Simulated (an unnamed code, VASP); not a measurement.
Two plane-wave programs on Au

Contents of INCAR:

```
PREC     = Accurate       # precision mode
ENCUT    = 520            # plane-wave cutoff, eV
EDIFF    = 1E-6           # SCF threshold, eV
ISMEAR   = -1             # smearing method
SIGMA    = 0.1            # smearing width, eV
LREAL    = False          # projectors in reciprocal space
LASPH    = True           # aspherical terms in the spheres
NELM     = 100            # most SCF steps
ALGO     = Normal         # electronic algorithm
ISIF     = 2              # what is computed and relaxed
LWAVE    = False          # write WAVECAR
LCHARG   = False          # write CHGCAR
LDIPOL   = True         
IDIPOL   = 3            
DIPOL    = 0.5 0.5 0.500
GGA      = PS             # functional
NBANDS   = 36             # bands
```

The input KPOINTS:

```
Automatic mesh
0
Gamma
  14 14 1
```

POSCAR

```
Au
1.0
    2.8875034118      0.0000000000      0.0000000000
   -1.4437517059      2.5006513081      0.0000000000
    0.0000000000      0.0000000000     25.4305000000
Au
5
Direct
    0.8333333330      0.1666666670      0.3145819657
    0.1666666670      0.8333333330      0.4072909826
    0.5000000000      0.5000000000      0.5000000000
    0.8333333330      0.1666666670      0.5927090174
    0.1666666670      0.8333333330      0.6854180343
```

Input for the unnamed code:

```yaml
crystal:
  lattice:
    - [2.8875034118, 0.0, 0.0]
    - [-1.4437517059, 2.5006513081, 0.0]
    - [0.0, 0.0, 25.4305]
  atoms:
    - { symbol: Au, position: [0.833333333, 0.166666667, 0.3145819657] }
    - { symbol: Au, position: [0.166666667, 0.833333333, 0.4072909826] }
    - { symbol: Au, position: [0.5, 0.5, 0.5] }
    - { symbol: Au, position: [0.833333333, 0.166666667, 0.5927090174] }
    - { symbol: Au, position: [0.166666667, 0.833333333, 0.6854180343] }
kpoints:
  mp_grid: { grid: [14, 14, 1] }
scf:
  occupations: { method: fermi_dirac, width: 0.1 }
hamiltonian:
  xc: pbesol
  pseudopotentials: { kind: paw }
output:
  forces: true
  stress: true
  eigenvalues: true
  populations: true
efield:
  axis: 3
  amplitude: 0
  dipole_correction: true
```

Alike in both runs: task single point; functional PBEsol; k mesh 14 × 14 × 1; occupations fermi-dirac, width 0.1 eV; no spin polarisation.

```csv
,VASP,unnamed code
version,VASP 6.6.1,unnamed code
potentials or method,"VASP PAW PBE potentials, release 64 (Au)","PAW with the unnamed code's default frozen-core files, scalar-relativistic"
plane-wave cutoff (eV),520,420
valence electrons in the cell,55,95
```

```csv
,VASP,unnamed code,unnamed code less VASP
rms of the force components (eV/Å),0.048,0.049,+0.0007
```

VASP's potentials were made for PBE, not for PBEsol. Atom by atom the forces differ by 0.003 eV/Å (rms over components). VASP's potentials hold 55 valence electrons a cell and the unnamed code's 95, so a difference there can come from the potentials and not from the codes.

Spin-orbit coupling is off throughout.

Time and hardware:

|  | unnamed code | VASP |
| --- | --- | --- |
| wall time | 19 s | not given |
| run on | 2 threads | 1 core |
| processor | AMD EPYC 7R43 (Zen 3) | Intel Xeon Platinum 8259CL (Skylake/Cascade Lake) |
| launch command | `dft run input.yaml --threads 2 --pin off --max-ram 4096MiB --backend cpu --events-out ev --progress --plain --runs-dir out` | `mpirun -np 1 vasp_std > vasp.out` |

Each time is that of a single run on a shared host, so it is rough. A time includes anything else that the run computed. The unnamed code was a development build.
